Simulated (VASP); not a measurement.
Write the native input for VASP 6.6.1 that does the following.

- Task: single point
- Functional: PBE
- Potentials or basis: VASP PAW PBE potentials, release 64 (Pt)
- Cutoff: 400 eV
- k mesh: 8 × 8 × 8
- Occupations: gaussian, width 0.1 eV
- Spin: no spin polarisation
- Dipole correction: no
- Further INCAR settings: ALGO = Normal; EDIFF = 1e-06; NBANDS = 22

The structure of Pt lies in POSCAR:

```
Pt
1.0
    3.9880000000      0.0000000000      0.0000000000
    0.0000000000      3.9880000000      0.0000000000
    0.0000000000      0.0000000000      3.9880000000
Pt
3
Direct
    0.5000000000      0.5000000000      0.0000000000
    0.0000000000      0.5000000000      0.5000000000
    0.5000000000      0.0000000000      0.5000000000
```

One way to write it, as run:

INCAR

```
PREC = Accurate ; ENCUT = 400
EDIFF = 1E-6 ; ISMEAR = 0
SIGMA = 0.1 ; LREAL = False
LASPH = True ; NELM = 120
ALGO = Normal ; ISIF = 2
LWAVE = False ; LCHARG = False
GGA = PE ; NBANDS = 22
GGA_COMPAT = False
```

KPOINTS

```
Automatic mesh
0
Gamma
  8 8 8
```

Potentials or basis: VASP PAW PBE potentials, release 64 (Pt).

The run is started by

```sh
$ cat potpaw_PBE.64/Pt/POTCAR > POTCAR
$ mpirun -np 1 vasp_std > vasp.out
```

Results of the run:

```json
{"Pressure": "-19.5 GPa", "Band gap on the k mesh": "zero (bands 15 and 16 overlap by 1.47 eV)"}
```

Caveat: spin-orbit coupling is left out, which moves the levels of the heavy elements.

Wall time 22 s on 1 thread of Intel(R) Xeon(R) Platinum 8259CL CPU @ 2.50GHz (Skylake/Cascade Lake) (shared host), peak memory 0.16 GiB.
